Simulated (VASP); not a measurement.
# P (Pm-3m) in VASP: notebook, part 3 of 4

VASP 6.6.1.

## 4. Relaxation of cell and atoms, PBEsol+D3(BJ), target pressure 12.5 GPa, at which the enthalpy is minimised

This run uses another cell than the first one, of 12.67 Å³/atom.

The input, INCAR:

```
PREC = Accurate ; ENCUT = 500
EDIFF = 1E-7 ; ISMEAR = 0
SIGMA = 0.1 ; LREAL = False
LASPH = True ; NELM = 120
ALGO = Normal ; ISIF = 3
LWAVE = False ; LCHARG = False
GGA = PS ; IVDW = 12
IBRION = 2 ; NSW = 70
EDIFFG = -0.004 ; PSTRESS = 125.0
GGA_COMPAT = False ; NELMIN = 4
```

The input, KPOINTS:

```
regular mesh
0
Gamma
  18 18 18
```

The input, POSCAR:

```
P
1.0
    2.3311665686      0.0000000000      0.0000000000
    0.0000000000      2.3311665686      0.0000000000
    0.0000000000      0.0000000000      2.3311665686
P
1
Direct
    0.0000000000      0.0000000000      0.0000000000
```

Potentials or basis: VASP PAW PBE potentials, release 64 (P).

Command:

```bash
> cat potpaw_PBE.64/P/POTCAR > POTCAR
> mpirun -np 1 vasp_std > vasp.out
```

OUTCAR:

```text
PREC = Accurate
   ENCUT = 500
   EDIFF = 1E-7
   ISMEAR = 0
   LREAL = False
   LASPH = True
   NELM = 120
   ISIF = 3
   GGA = PS
   IVDW = 12
   IBRION = 2
   NSW = 70
   EDIFFG = -0.004
   PSTRESS = 125.0
   NELMIN = 4
 IVDW          = 12

 ion  position               nearest neighbor table
   1  0.000  0.000  0.000-

  LATTYP: Found a simple cubic cell.
 ALAT       =     2.3311665686

  Lattice vectors:

 A1 = (   2.3311665686,   0.0000000000,   0.0000000000)
 A2 = (   0.0000000000,   2.3311665686,   0.0000000000)
 A3 = (   0.0000000000,   0.0000000000,   2.3311665686)

Analysis of symmetry for initial positions (statically):
=====================================================================
 Subroutine PRICEL returns:
 Original cell was already a primitive cell.

 Routine SETGRP: Setting up the symmetry group for a
 simple cubic supercell.

 Subroutine GETGRP returns: Found 48 space group operations
 (whereof 48 operations were pure point group operations)
 out of a pool of 48 trial point group operations.

The static configuration has the point symmetry O_h .

Analysis of symmetry for dynamics (positions and initial velocities):
=====================================================================
 Subroutine PRICEL returns:
 Original cell was already a primitive cell.

 Routine SETGRP: Setting up the symmetry group for a
 simple cubic supercell.

 Subroutine GETGRP returns: Found 48 space group operations
 (whereof 48 operations were pure point group operations)
 out of a pool of 48 trial point group operations.

The dynamic configuration has the point symmetry O_h .

 Subroutine INISYM returns: Found 48 space group operations
 (whereof 48 operations are pure point group operations),
 and found     1 'primitive' translations

----------------------------------------------------------------------------------------

                                     Primitive cell

  volume of cell :      12.6683

  direct lattice vectors                    reciprocal lattice vectors
     2.331166569  0.000000000  0.000000000     0.428969776  0.000000000  0.000000000
     0.000000000  2.331166569  0.000000000     0.000000000  0.428969776  0.000000000
     0.000000000  0.000000000  2.331166569     0.000000000  0.000000000  0.428969776

  length of vectors
     2.331166569  2.331166569  2.331166569     0.428969776  0.428969776  0.428969776

  position of ions in fractional coordinates (direct lattice)
     0.000000000  0.000000000  0.000000000

  ion indices of the primitive-cell ions
   primitive index   ion index
                 1           1

----------------------------------------------------------------------------------------

 KPOINTS: regular mesh

Automatic generation of k-mesh.
 Grid dimensions read from file:
 generate k-points for:   18   18   18

 Generating k-lattice:

  Cartesian coordinates                     Fractional coordinates (reciprocal lattice)
     0.023831654  0.000000000  0.000000000     0.055555556  0.000000000  0.000000000
     0.000000000  0.023831654  0.000000000     0.000000000  0.055555556  0.000000000
     0.000000000  0.000000000  0.023831654     0.000000000  0.000000000  0.055555556

  Length of vectors
     0.023831654  0.023831654  0.023831654

  Shift w.r.t. Gamma in fractional coordinates (k-lattice)
     0.000000000  0.000000000  0.000000000

 Subroutine IBZKPT returns following result:
 ===========================================

 Found    220 irreducible k-points:

 Following reciprocal coordinates:
            Coordinates               Weight
  0.000000  0.000000  0.000000      1.000000
  0.055556  0.000000  0.000000      6.000000
  0.111111  0.000000  0.000000      6.000000
  0.166667  0.000000  0.000000      6.000000
  0.222222  0.000000  0.000000      6.000000
  0.277778  0.000000  0.000000      6.000000
[... 16 lines left out ...]
  0.277778  0.111111  0.000000     24.000000
  0.333333  0.111111  0.000000     24.000000
 [... further k-points ...]
   k-points           NKPTS =    220   k-points in BZ     NKDIM =    220   number of bands    NBANDS=      6
   number of dos      NEDOS =    301   number of ions     NIONS =      1
   total plane-waves  NPLWV =   5832
   dimension x,y,z NGX =    18 NGY =   18 NGZ =   18
   dimension x,y,z NGXF=    36 NGYF=   36 NGZF=   36
   ions per type =               1
   NGX,Y,Z   is equivalent  to a cutoff of  12.84, 12.84, 12.84 a.u.
   NGXF,Y,Z  is equivalent  to a cutoff of  25.67, 25.67, 25.67 a.u.
 SYSTEM =  unknown system
   PREC   = accura    normal or accurate (medium, high low for compatibility)
   ISTART =      0    job   : 0-new  1-cont  2-samecut
   ICHARG =      2    charge: 1-file 2-atom 10-const
   ISPIN  =      1    spin polarized calculation?
   LNONCOLLINEAR =      F non collinear calculations
   LSORBIT =      F    spin-orbit coupling
   LASPH  =      T    aspherical Exc in radial PAW
   ENCUT  =  500.0 eV  36.75 Ry    6.06 a.u.   4.25  4.25  4.25*2*pi/ulx,y,z
   NELM   =    120;   NELMIN=  4; NELMDL= -5     # of ELM steps
   EDIFF  = 0.1E-06   stopping-criterion for ELM
   LREAL  =      F    real-space projection
   EDIFFG = -.4E-02   stopping-criterion for IOM
   NSW    =     70    number of steps for IOM
   IBRION =      2    ionic relax: 0-MD 1-quasi-New 2-CG
   NFREE  =      1    steps in history (QN), initial steepest desc. (CG)
   ISIF   =      3    stress and relaxation
   ISYM   =      2    0-nonsym 1-usesym 2-fastsym
   POTIM  = 0.5000    time-step for ionic-motion
   TEBEG  =    0.0;   TEEND  =   0.0 temperature during run
   PSTRESS=  125.0 pullay stress
   NELECT =       5.0000    total number of electrons
   NUPDOWN=      -1.0000    fix difference up-down
   EMIN   =  10.00;   EMAX   =-10.00  energy-range for DOS
   EFERMI =   0.00;   METHOD = LEGACY
   ISMEAR =     0;   SIGMA  =   0.10  broadening in eV -4-tet -1-fermi 0-gaus
   EFERMI_NEDOS =   21; number of points for ismear=-14 and -15
   IALGO  =     38    algorithm
   IMIX   =      4    mixing-type and parameters
     AMIX     =   0.40;   BMIX     =  1.00
     AMIX_MAG =   1.60;   BMIX_MAG =  1.00
  volume/ion in A,a.u.               =      12.67        85.49
  Fermi-wavevector in a.u.,A,eV,Ry     =   1.200858  2.269292 19.620405  1.442059
  Thomas-Fermi vector in A             =   2.336682
   LORBIT       =      0    0 simple, 1 ext, 2 COOP (PROOUT), +10 PAW based schemes
   GGA     = PS    functional components
   LHFCALC =     F    Hartree Fock is set to
   AEXX    =    0.0000 exact exchange contribution
   IVDW    =    12    specifies the selected vdW correction
   LEPSILON=     F    determine dielectric tensor
   LRPA    =     F    only Hartree local field effects (RPA)
 conjugate gradient relaxation of ions
 non-spin polarized calculation
 Gauss-broadening in eV      SIGMA  =   0.10
  energy-cutoff  :      500.00
  volume of cell :       12.67
 maximum number of plane-waves:       341
 NGX is ok and might be reduce to    18

--------------------------------------- Ionic step        1  -------------------------------------------

 number of electron       5.0000002 magnetization

 Free energy of the ion-electron system (eV)
  ---------------------------------------------------
  ext. energy  EPLUGINS =         0.00000000
  ---------------------------------------------------
  free energy    TOTEN  =        -5.68649584 eV

  energy without entropy =       -5.68502029  energy(sigma->0) =       -5.68575806

------------------------ aborting loop because EDIFF is reached ----------------------------------------

 Edisp (eV)   -0.44857

 E8    (eV) :    -0.2663
[... 73 lines left out ...]
--------------------------------------- Ionic step        3  -------------------------------------------

 number of electron       5.0000002 magnetization

 Free energy of the ion-electron system (eV)
  ---------------------------------------------------
  ext. energy  EPLUGINS =         0.00000000
  ---------------------------------------------------
  free energy    TOTEN  =        -5.68733117 eV

  energy without entropy =       -5.68585692  energy(sigma->0) =       -5.68659404

 E-fermi :  11.6046     XC(G=0): -11.9851

 val. band max:       11.5971547715   @ k =   0.4444   0.2778   0.1667
 cond. band min:      11.6558705665   @ k =   0.5000   0.2778   0.1111
 fundamental gap:      0.0587157950
 Fermi energy:        11.6045653313

 k-point     1 :       0.0000    0.0000    0.0000
  band No.  band energies     occupation
      1      -6.3302      2.00000
      2      17.4832      0.00000
      3      17.4832      0.00000
      4      17.4832      0.00000
      5      18.3156      0.00000
      6      18.3156      0.00000
[... 199 lines left out ...]
 k-point    24 :       0.3333    0.1111    0.0000
  band No.  band energies     occupation
      1      -3.2579      2.00000
      2       5.6225      2.00000
      3      15.8380      0.00000
      4      19.8544      0.00000
      5      22.7945      0.00000
      6      25.8438      0.00000

 [... further k-points ...]

------------------------ aborting loop because EDIFF is reached ----------------------------------------

 Edisp (eV)   -0.44830

 E8    (eV) :    -0.2662
[... 28 lines left out ...]
  energy  without entropy=       -6.1341615179  energy(sigma->0) =       -6.13489865

  enthalpy is  TOTEN    =        -5.1466985025 eV   P V=        0.9889372730

 reached required accuracy - stopping structural energy minimisation
```

CONTCAR:

```text
P
   1.00000000000000
     2.3316128405593668   -0.0000000000000000   -0.0000000000000000
    -0.0000000000000000    2.3316128405593668   -0.0000000000000000
     0.0000000000000000    0.0000000000000000    2.3316128405593668
  P
     1
Direct
     0.0000000000000000    0.0000000000000000    0.0000000000000000

  0.00000000E+00  0.00000000E+00  0.00000000E+00
```

Wall time 33 s (1 thread of Intel Xeon (Emerald Rapids), shared host); peak memory 0.13 GiB.

What came out:

```
Free energy                                                : -6.1356 eV
Relaxed volume                                             : 12.68 Å³/atom
Relaxed cell                                               : a = 2.332 Å, b = 2.332 Å, c = 2.332 Å, α = 90.00°, β = 90.00°, γ = 90.00°
Space group after relaxing (to 0.1 Å)                      : Pm-3m (No. 221)
Energy change on relaxing (the run minimises the enthalpy) : -0.6 meV/atom
Ionic steps                                                : 3
Pressure after relaxing                                    : 12.5 GPa
Band gap on the k mesh                                     : zero (an odd number of electrons rules out a gap without spin polarisation)
Dispersion energy per atom                                 : -0.448 eV
```

The path:
| step | energy change (eV) | largest force (eV/Å) | pressure (GPa) | volume (Å³) |
| --- | --- | --- | --- | --- |
| 1 | 0.0000 | 0.0000 | 12.61 | 12.67 |
| 2 | -0.0012 | 0.0000 | 12.37 | 12.68 |
| 3 | -0.0006 | 0.0000 | 12.50 | 12.68 |

Final structure:
```
P
1.0
     2.33161    0.00000    0.00000
     0.00000    2.33161    0.00000
     0.00000    0.00000    2.33161
P
1
Direct
  0.00000 0.00000 0.00000
```

Caveat: the cell is relaxed towards a set pressure, so the run minimises the enthalpy, not the energy; the PAW data sets were made with another functional, which shifts forces and pressure a little; an odd number of electrons without spin polarisation forces a metal; a magnetic or distorted state may lie lower.

(Continued in part 4 of 4.)

The gap in the log of VASP goes by the Fermi energy; the results here count the filled bands.